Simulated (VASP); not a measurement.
# Zn (P6_3/mmc) in VASP: further runs

The runs below take Zn through single point, relaxation of cell and atoms, with LDA, PBEsol.

All numbers are computed with VASP 6.6.1; they aren't measurements. Logs are shortened: lines on timing, memory, paths and dates and some standing lists are left out, and cuts for length are marked.

## 1. The cell of the first run

Symmetry: P6_3/mmc, No. 194, hexagonal system. Conventional cell: a = 2.597 Å, b = 2.597 Å, c = 4.594 Å, α = 90.00°, β = 90.00°, γ = 120.00°. Zn (site symmetry -6m2) has 12 Zn at 2.60 to 2.74 Å within 3.4 Å.

## 2. Single point, LDA

File INCAR:

```
SYSTEM = Zn
PREC = Accurate
ENCUT = 500
EDIFF = 1E-6
ISMEAR = -1
SIGMA = 0.05
LREAL = .FALSE.
LASPH = .TRUE.
NELM = 120
ALGO = Normal
ISIF = 2
LWAVE = .FALSE.
LCHARG = .FALSE.
NBANDS = 19
GGA_COMPAT = .FALSE.
```

File KPOINTS:

```
Automatic mesh
0
G
  17 17 8
  0 0 0
```

File POSCAR:

```
Zn
1.0
    2.5972441464      0.0000000000      0.0000000000
   -1.2986220732      2.2492794106      0.0000000000
    0.0000000000      0.0000000000      4.5944935573
Zn
2
Direct
    0.3333333333      0.6666666667      0.2500000000
    0.6666666667      0.3333333333      0.7500000000
```

Potentials or basis: VASP PAW LDA potentials, release 64 (Zn).

Launch:

```
cat potpaw_LDA.64/Zn/POTCAR > POTCAR
mpirun -np 1 vasp_std > vasp.out
```

OUTCAR:

```text
SYSTEM = Zn
   PREC = Accurate
   ENCUT = 500
   EDIFF = 1E-6
   ISMEAR = -1
   LREAL = .FALSE.
   LASPH = .TRUE.
   NELM = 120
   ISIF = 2

 ion  position               nearest neighbor table
   1  0.333  0.667  0.250-   2 2.74   2 2.74   2 2.74   2 2.74   2 2.74   2 2.74
   2  0.667  0.333  0.750-   1 2.74   1 2.74   1 2.74   1 2.74   1 2.74   1 2.74

  LATTYP: Found a hexagonal cell.
 ALAT       =     2.5972441464
 C/A-ratio  =     1.7689879343

  Lattice vectors:

 A1 = (   2.5972441464,   0.0000000000,   0.0000000000)
 A2 = (  -1.2986220732,   2.2492794106,   0.0000000000)
 A3 = (   0.0000000000,   0.0000000000,   4.5944935573)

Analysis of symmetry for initial positions (statically):
=====================================================================
 Subroutine PRICEL returns:
 Original cell was already a primitive cell.

 Routine SETGRP: Setting up the symmetry group for a
 hexagonal supercell.

 Subroutine GETGRP returns: Found 24 space group operations
 (whereof 12 operations were pure point group operations)
 out of a pool of 24 trial point group operations.

The static configuration has the point symmetry D_3d.
 The point group associated with its full space group is D_6h.

Analysis of symmetry for dynamics (positions and initial velocities):
=====================================================================
 Subroutine PRICEL returns:
 Original cell was already a primitive cell.

 Routine SETGRP: Setting up the symmetry group for a
 hexagonal supercell.

 Subroutine GETGRP returns: Found 24 space group operations
 (whereof 12 operations were pure point group operations)
 out of a pool of 24 trial point group operations.

The dynamic configuration has the point symmetry D_3d.
 The point group associated with its full space group is D_6h.

 Subroutine INISYM returns: Found 24 space group operations
 (whereof 12 operations are pure point group operations),
 and found     1 'primitive' translations

----------------------------------------------------------------------------------------

                                     Primitive cell

  volume of cell :      26.8407

  direct lattice vectors                    reciprocal lattice vectors
     2.597244146  0.000000000  0.000000000     0.385023488  0.222293414  0.000000000
    -1.298622073  2.249279411  0.000000000     0.000000000  0.444586829  0.000000000
     0.000000000  0.000000000  4.594493557     0.000000000  0.000000000  0.217651845

  length of vectors
     2.597244146  2.597244146  4.594493557     0.444586829  0.444586829  0.217651845

  position of ions in fractional coordinates (direct lattice)
     0.333333333  0.666666667  0.250000000
     0.666666667  0.333333333  0.750000000

  ion indices of the primitive-cell ions
   primitive index   ion index
                 1           1
                 2           2

----------------------------------------------------------------------------------------

 KPOINTS: Automatic mesh

Automatic generation of k-mesh.
 Grid dimensions read from file:
 generate k-points for:   17   17    8

 Generating k-lattice:

  Cartesian coordinates                     Fractional coordinates (reciprocal lattice)
     0.022648440  0.013076083  0.000000000     0.058823529  0.000000000  0.000000000
     0.000000000  0.026152166  0.000000000     0.000000000  0.058823529  0.000000000
     0.000000000  0.000000000  0.027206481     0.000000000  0.000000000  0.125000000

  Length of vectors
     0.026152166  0.026152166  0.027206481

  Shift w.r.t. Gamma in fractional coordinates (k-lattice)
     0.000000000  0.000000000  0.000000000

 Subroutine IBZKPT returns following result:
 ===========================================

 Found    165 irreducible k-points:

 Following reciprocal coordinates:
            Coordinates               Weight
  0.000000  0.000000  0.000000      1.000000
  0.058824  0.000000  0.000000      6.000000
  0.117647  0.000000  0.000000      6.000000
  0.176471  0.000000  0.000000      6.000000
  0.235294  0.000000  0.000000      6.000000
  0.294118  0.000000  0.000000      6.000000
[... 16 lines left out ...]
  0.411765  0.117647  0.000000     12.000000
  0.176471  0.176471  0.000000      6.000000
 [... further k-points ...]
   k-points           NKPTS =    165   k-points in BZ     NKDIM =    165   number of bands    NBANDS=     19
   number of dos      NEDOS =    301   number of ions     NIONS =      2
   total plane-waves  NPLWV =  14400
   dimension x,y,z NGX =    20 NGY =   20 NGZ =   36
   dimension x,y,z NGXF=    40 NGYF=   40 NGZF=   72
   ions per type =               2
   NGX,Y,Z   is equivalent  to a cutoff of  12.80, 12.80, 13.03 a.u.
   NGXF,Y,Z  is equivalent  to a cutoff of  25.60, 25.60, 26.05 a.u.
 SYSTEM =  Zn
   PREC   = accura    normal or accurate (medium, high low for compatibility)
   ISTART =      0    job   : 0-new  1-cont  2-samecut
   ICHARG =      2    charge: 1-file 2-atom 10-const
[... 43 lines left out ...]

 number of electron      23.9999999 magnetization

 Free energy of the ion-electron system (eV)
  ---------------------------------------------------
  ext. energy  EPLUGINS =         0.00000000
  ---------------------------------------------------
  free energy    TOTEN  =        -3.75147297 eV

  energy without entropy =       -3.74814333  energy(sigma->0) =       -3.74980815

 E-fermi :   3.8613     XC(G=0): -12.5756

 val. band max:        3.8532932661   @ k =   0.2941   0.2941   0.3750
 cond. band min:       3.8626154794   @ k =   0.2353   0.2353   0.1250
 fundamental gap:      0.0093222133
 Fermi energy:         3.8612961906

 k-point     1 :       0.0000    0.0000    0.0000
  band No.  band energies     occupation
      1      -7.5979      2.00000
      2      -5.3487      2.00000
      3      -4.4586      2.00000
      4      -4.2504      2.00000
      5      -4.2504      2.00000
      6      -4.1703      2.00000
[... 11 lines left out ...]
     18      23.6062      0.00000
     19      23.6062      0.00000

 k-point     2 :       0.0588    0.0000    0.0000
  band No.  band energies     occupation
      1      -7.4901      2.00000
      2      -5.3009      2.00000
      3      -4.4517      2.00000
      4      -4.2576      2.00000
      5      -4.2223      2.00000
      6      -4.1827      2.00000
[... 11 lines left out ...]
     18      24.2601      0.00000
     19      24.6833      0.00000

 k-point     3 :       0.1176    0.0000    0.0000
  band No.  band energies     occupation
      1      -7.1713      2.00000
      2      -5.1716      2.00000
      3      -4.4467      2.00000
      4      -4.2677      2.00000
      5      -4.2019      2.00000
      6      -4.1410      2.00000
[... 11 lines left out ...]
     18      23.1942      0.00000
     19      24.1675      0.00000

 k-point     4 :       0.1765    0.0000    0.0000
  band No.  band energies     occupation
      1      -6.6601      2.00000
      2      -5.0105      2.00000
      3      -4.4554      2.00000
      4      -4.2996      2.00000
      5      -4.1642      2.00000
      6      -4.1435      2.00000
[... 11 lines left out ...]
     18      20.8767      0.00000
     19      22.1168      0.00000

 k-point     5 :       0.2353    0.0000    0.0000
  band No.  band energies     occupation
      1      -6.0147      2.00000
      2      -4.9161      2.00000
      3      -4.4057      2.00000
      4      -4.3905      2.00000
      5      -4.3267      2.00000
      6      -4.0015      2.00000
[... 11 lines left out ...]
     18      20.0069      0.00000
     19      22.5717      0.00000
[... 334 lines left out ...]
      2      -4.8860      2.00000
      3      -4.7313      2.00000
      4      -4.2293      2.00000
      5      -4.1967      2.00000
      6      -4.1734      2.00000
[... 11 lines left out ...]
     18      18.4434      0.00000
     19      19.2380      0.00000

 k-point    22 :       0.3529    0.1176    0.0000
  band No.  band energies     occupation
      1      -4.9849      2.00000
      2      -4.8963      2.00000
      3      -4.8184      2.00000
      4      -4.2427      2.00000
      5      -4.1305      2.00000
      6      -4.1188      2.00000
[... 11 lines left out ...]
     18      17.9771      0.00000
     19      18.8469      0.00000

 k-point    23 :       0.4118    0.1176    0.0000
  band No.  band energies     occupation
      1      -5.0198      2.00000
      2      -4.9054      2.00000
      3      -4.8618      2.00000
      4      -4.2322      2.00000
      5      -4.1863      2.00000
      6      -4.0779      2.00000
[... 11 lines left out ...]
     18      17.7389      0.00000
     19      18.6512      0.00000

 k-point    24 :       0.1765    0.1765    0.0000
  band No.  band energies     occupation
      1      -5.1673      2.00000
      2      -4.6893      2.00000
      3      -4.6044      2.00000
      4      -4.5690      2.00000
      5      -4.2799      2.00000
      6      -4.2141      2.00000
[... 11 lines left out ...]
     18      17.5042      0.00000
     19      18.5831      0.00000

 [... further k-points ...]

------------------------ aborting loop because EDIFF is reached ----------------------------------------

  FORCE on cell =-STRESS in cart. coord.  units (eV):
  Direction    XX          YY          ZZ          XY          YZ          ZX
  --------------------------------------------------------------------------------------
  -------------------------------------------------------------------------------------
  Total        0.1383599      0.1383599      0.0921688     -0.0000000     -0.0000000      0.0000000
  in kB        8.2589900      8.2589900      5.5017495     -0.0000000     -0.0000000      0.0000000
  external PRESSURE =       7.3399099 kB  Pullay stress =       0.0000000 kB

 VOLUME and BASIS-vectors are now :
 -----------------------------------------------------------------------------
  energy-cutoff  :      500.00
  volume of cell :       26.84
      direct lattice vectors                 reciprocal lattice vectors
     2.597244146  0.000000000  0.000000000     0.385023488  0.222293414  0.000000000
    -1.298622073  2.249279411  0.000000000     0.000000000  0.444586829  0.000000000
     0.000000000  0.000000000  4.594493557     0.000000000  0.000000000  0.217651845

 POSITION                                       TOTAL-FORCE (eV/Angst)
 -----------------------------------------------------------------------------------
     -0.00000      1.49952      1.14862         0.000000      0.000000      0.000000
      1.29862      0.74976      3.44587        -0.000000      0.000000      0.000000
 -----------------------------------------------------------------------------------
    total drift:                                0.000000     -0.000000      0.000000

  FREE ENERGIE OF THE ION-ELECTRON SYSTEM (eV)
  ---------------------------------------------------
  free  energy   TOTEN  =        -3.7514729708 eV

  energy  without entropy=       -3.7481433279  energy(sigma->0) =       -3.74980815
```

Wall time 88 s (1 thread of AMD EPYC 7R13, shared host); peak memory 0.17 GiB.

Results:

| Item | Value |
| --- | --- |
| Free energy | -3.7515 eV |
| Pressure | 0.7 GPa |
| Band gap on the k mesh | zero (bands 12 and 13 overlap by 3.67 eV) |

## 3. Single point, PBEsol

This run uses another cell than the first one, of 14.02 Å³/atom.

File INCAR:

```
  PREC = Accurate
  ENCUT = 500
  EDIFF = 1E-6
  ISMEAR = -1
  SIGMA = 0.05
  LREAL = F
  LASPH = T
  NELM = 120
  ALGO = Normal
  ISIF = 2
  LWAVE = F
  LCHARG = F
  GGA = PS
  NBANDS = 19
  GGA_COMPAT = F
```

File KPOINTS:

```
regular mesh
0
Gamma
  17 17 8
```

File POSCAR:

```
Zn
1.0
    2.6363854136      0.0000000000      0.0000000000
   -1.3181927068      2.2831767423      0.0000000000
    0.0000000000      0.0000000000      4.6571955013
Zn
2
Direct
    0.3333333333      0.6666666667      0.2500000000
    0.6666666667      0.3333333333      0.7500000000
```

Potentials or basis: VASP PAW PBE potentials, release 64 (Zn).

Launch:

```
cat potpaw_PBE.64/Zn/POTCAR > POTCAR
mpirun -np 1 vasp_std > vasp.out
```

Wall time 73 s (1 thread of AMD EPYC 7R13, shared host); peak memory 0.19 GiB.

It converged, with:

```yaml
Free_energy: -3.1688 eV
Pressure: 0.5 GPa
Band_gap_on_the_k_mesh: zero (bands 12 and 13 overlap by 3.63 eV)
```

Stress tensor (GPa, compression positive):
```
0.54 0.00 0.00
0.00 0.54 0.00
0.00 0.00 0.35
```

Levels at points of the mesh, in eV from the Fermi level:
```csv
k point,band 9,band 10,band 11,band 12,band 13,band 14,band 15,band 16
"(0.00, 0.00, 0.00)",-7.51,-7.21,-7.21,-3.84,-2.38,16.16,17.40,17.40
"(0.00, 0.00, 0.50)",-7.32,-7.32,-7.32,-7.32,5.85,5.85,18.91,18.91
```

Caveat: the PAW data sets were made with another functional, which shifts forces and pressure a little.

## 4. Relaxation of cell and atoms, LDA

This run uses another cell than the first one, of 15.21 Å³/atom.

File INCAR:

```
SYSTEM = Zn
PREC = Accurate
ENCUT = 500
EDIFF = 1E-7
ISMEAR = -1
SIGMA = 0.05
LREAL = .False.
LASPH = .True.
NELM = 120
ALGO = Normal
ISIF = 3
LWAVE = .False.
LCHARG = .False.
IBRION = 2
NSW = 80
EDIFFG = -0.01
GGA_COMPAT = .False.
NELMIN = 4
```

File KPOINTS:

```
Automatic mesh
0
Gamma
  17 17 8
  0 0 0
```

File POSCAR:

```
Zn
1.0
    2.6648000000      0.0000000000      0.0000000000
   -1.3324000000      2.3077844960      0.0000000000
    0.0000000000      0.0000000000      4.9467000000
Zn
2
Direct
    0.3333333333      0.6666666667      0.2500000000
    0.6666666667      0.3333333333      0.7500000000
```

Potentials or basis: VASP PAW LDA potentials, release 64 (Zn).

Launch:

```
cat potpaw_LDA.64/Zn/POTCAR > POTCAR
mpirun -np 1 vasp_std > vasp.out
```

It took 13 min on 1 thread of AMD EPYC 7R13, shared host; peak memory 0.2 GiB.

Results (log left out):

* Free energy: -3.7522 eV
* Relaxed volume: 13.50 Å³/atom
* Relaxed cell: a = 2.604 Å, b = 2.604 Å, c = 4.597 Å, α = 90.00°, β = 90.00°, γ = 120.00°
* Space group after relaxing (to 0.1 Å): P6_3/mmc (No. 194)
* Energy gained by relaxing: 47.1 meV/atom
* Ionic steps: 14
* Pressure after relaxing: 0.0 GPa
* Band gap on the k mesh: zero (bands 12 and 13 overlap by 3.67 eV)

Step by step:
```
step  energy change (eV)  largest force (eV/Å)  pressure (GPa)  volume (Å³)
   1              0.0000                0.0000           -8.35        30.42
   2             -0.0852                0.0000            1.64        27.06
   3             -0.0875                0.0000           -0.03        27.48
   4             -0.0875                0.0000           -0.28        27.53
   5             -0.0880                0.0000           -0.27        27.50
   6             -0.0894                0.0000           -0.29        27.40
   7             -0.0927                0.0000           -0.14        27.18
   8             -0.0900                0.0000            0.75        26.73
   9             -0.0940                0.0000            0.00        27.05
  10             -0.0941                0.0000            0.15        26.96
  11             -0.0941                0.0000            0.12        26.99
  12             -0.0941                0.0000            0.12        26.98
  13             -0.0940                0.0000           -0.40        27.10
  14             -0.0942                0.0000            0.04        27.00
```

Final structure:
```cif
data_structure
_symmetry_space_group_name_H-M 'P 1'
_symmetry_Int_Tables_number 1
_cell_length_a 2.6043
_cell_length_b 2.6043
_cell_length_c 4.5973
_cell_angle_alpha 90.000
_cell_angle_beta 90.000
_cell_angle_gamma 120.000
_cell_volume 27.00
loop_
_atom_site_label
_atom_site_type_symbol
_atom_site_fract_x
_atom_site_fract_y
_atom_site_fract_z
_atom_site_occupancy
Zn1 Zn 0.33333 0.66667 0.25000 1
Zn2 Zn 0.66667 0.33333 0.75000 1
```

Levels at points of the mesh, in eV from the Fermi level:
```csv
k point,band 10,band 11,band 12,band 13,band 14,band 15
"(0.00, 0.00, 0.00)",-7.38,-7.38,-3.98,-2.38,16.53,17.77
"(0.00, 0.00, 0.50)",-7.50,-7.50,-7.50,6.02,6.02,19.32
```

## 5. Relaxation of cell and atoms, PBEsol

This run uses another cell than the first one, of 15.21 Å³/atom.

File INCAR:

```
PREC = Accurate
ENCUT = 500
EDIFF = 1E-7
ISMEAR = -1
SIGMA = 0.05
LREAL = F
LASPH = T
NELM = 120
ALGO = Normal
ISIF = 3
LWAVE = F
LCHARG = F
GGA = PS
IBRION = 2
NSW = 80
EDIFFG = -0.01
GGA_COMPAT = F
NELMIN = 4
```

File KPOINTS:

```
Automatic mesh
0
Gamma
  17 17 8
```

POSCAR is that of step 4.

Potentials or basis: VASP PAW PBE potentials, release 64 (Zn).

Launch:

```
cat potpaw_PBE.64/Zn/POTCAR > POTCAR
mpirun -np 1 vasp_std > vasp.out
```

Run time: 10 min. Hardware: 1 thread of AMD EPYC 7R13, shared host; peak memory 0.2 GiB.

The run converged. Its results:

* Free energy: -3.1691 eV
* Relaxed volume: 14.08 Å³/atom
* Relaxed cell: a = 2.641 Å, b = 2.641 Å, c = 4.661 Å, α = 90.00°, β = 90.00°, γ = 120.00°
* Space group after relaxing (to 0.1 Å): P6_3/mmc (No. 194)
* Energy gained by relaxing: 18.4 meV/atom
* Ionic steps: 10
* Pressure after relaxing: 0.0 GPa
* Band gap on the k mesh: zero (bands 12 and 13 overlap by 3.63 eV)

The path:
```tsv
step	energy change (eV)	largest force (eV/Å)	pressure (GPa)	volume (Å³)
1	0.0000	0.0000	-4.99	30.42
2	-0.0301	0.0000	0.67	28.38
3	-0.0306	0.0000	-0.05	28.60
4	-0.0313	0.0000	-0.05	28.56
5	-0.0332	0.0000	-0.04	28.44
6	-0.0365	0.0000	0.11	28.18
7	-0.0267	0.0000	1.46	27.64
8	-0.0367	0.0000	0.22	28.10
9	-0.0364	0.0000	-0.58	28.33
10	-0.0368	0.0000	-0.01	28.16
```

Final structure:
```cif
data_structure
_symmetry_space_group_name_H-M 'P 1'
_symmetry_Int_Tables_number 1
_cell_length_a 2.6414
_cell_length_b 2.6414
_cell_length_c 4.6613
_cell_angle_alpha 90.000
_cell_angle_beta 90.000
_cell_angle_gamma 120.000
_cell_volume 28.16
loop_
_atom_site_label
_atom_site_type_symbol
_atom_site_fract_x
_atom_site_fract_y
_atom_site_fract_z
_atom_site_occupancy
Zn1 Zn 0.33333 0.66667 0.25000 1
Zn2 Zn 0.66667 0.33333 0.75000 1
```

Levels at points of the mesh, in eV from the Fermi level:
```tsv
k point	band 8	band 9	band 10	band 11	band 12	band 13	band 14	band 15	band 16
(0.00, 0.00, 0.00)	-7.51	-7.51	-7.20	-7.20	-3.81	-2.38	16.15	17.32	17.32
(0.00, 0.00, 0.50)	-7.86	-7.32	-7.32	-7.32	-7.32	5.85	5.85	18.82	18.82
```

Caveat: the PAW data sets were made with another functional, which shifts forces and pressure a little.

## 6. The runs side by side

```tsv
task	level	potentials or basis	cell	gap on the mesh (eV)	pressure (GPa)	relaxed volume (Å³/atom)
single point	LDA	VASP PAW LDA potentials, release 64 (Zn)	a = 2.597, b = 2.597, c = 4.594 Å, angles 90.0, 90.0, 120.0°, 2 atoms	none	0.7	-
single point	PBEsol	VASP PAW PBE potentials, release 64 (Zn)	a = 2.636, b = 2.636, c = 4.657 Å, angles 90.0, 90.0, 120.0°, 2 atoms	none	0.5	-
relaxation of cell and atoms	LDA	VASP PAW LDA potentials, release 64 (Zn)	relaxed from a = 2.665, b = 2.665, c = 4.947 Å, angles 90.0, 90.0, 120.0°, 2 atoms	none	0.0	13.50
relaxation of cell and atoms	PBEsol	VASP PAW PBE potentials, release 64 (Zn)	relaxed from a = 2.665, b = 2.665, c = 4.947 Å, angles 90.0, 90.0, 120.0°, 2 atoms	none	0.0	14.08
```

Alike in all rows: no spin polarisation; k mesh 17 × 17 × 8; cutoff (eV) 500; smearing fermi-dirac 0.05 eV.

Caveats: the PAW data sets were made with another functional, which shifts forces and pressure a little (at least some runs).

Total energies depend on the potentials used, so only differences within one code and one set of settings carry meaning.
